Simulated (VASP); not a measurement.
# CdS: single point with PBEsol

Crystal: CdS.

```
Cd S
1.0
     4.12385    0.00000    0.00000
    -2.06192    3.57136    0.00000
     0.00000    0.00000    6.70973
Cd S
2 2
Direct
  0.33333 0.66667 0.99922
  0.66667 0.33333 0.49922
  0.33333 0.66667 0.37578
  0.66667 0.33333 0.87578
```

```yaml
Program: VASP 6.6.1
Task: single point
Functional: PBEsol
Potentials_or_basis: VASP PAW PBE potentials, release 64 (Cd, S)
Cutoff: 520 eV
k_mesh: 12 × 12 × 6
Occupations: fermi-dirac, width 0.08 eV
Spin: no spin polarisation
```

| Property | Result |
| --- | --- |
| Pressure | 0.4 GPa |
| Band gap on the k mesh | 1.10 eV |

Levels at points of the mesh, in eV from the valence-band top:
```csv
k point,band 14,band 15,band 16,band 17,band 18,band 19,band 20,band 21,band 22,band 23
"(0.00, 0.00, 0.00)",-0.78,-0.78,-0.05,0.00,0.00,1.10,2.68,6.38,6.38,6.68
"(0.50, 0.00, 0.00)",-3.62,-2.73,-1.94,-1.35,-0.78,3.64,3.76,4.97,6.34,6.94
"(0.00, 0.00, 0.50)",-2.53,-0.40,-0.40,-0.40,-0.40,2.76,2.76,6.07,6.07,6.73
"(0.50, 0.00, 0.50)",-4.24,-1.39,-1.39,-1.37,-1.37,3.36,3.36,5.27,5.27,7.80
```

It took 110 s on 1 thread of Intel(R) Xeon(R) Platinum 8488C (Sapphire Rapids), on a shared host, peak memory 0.32 GiB.

Caveat: the PAW data sets were made with another functional, which shifts forces and pressure a little. A k mesh can miss the band edges.
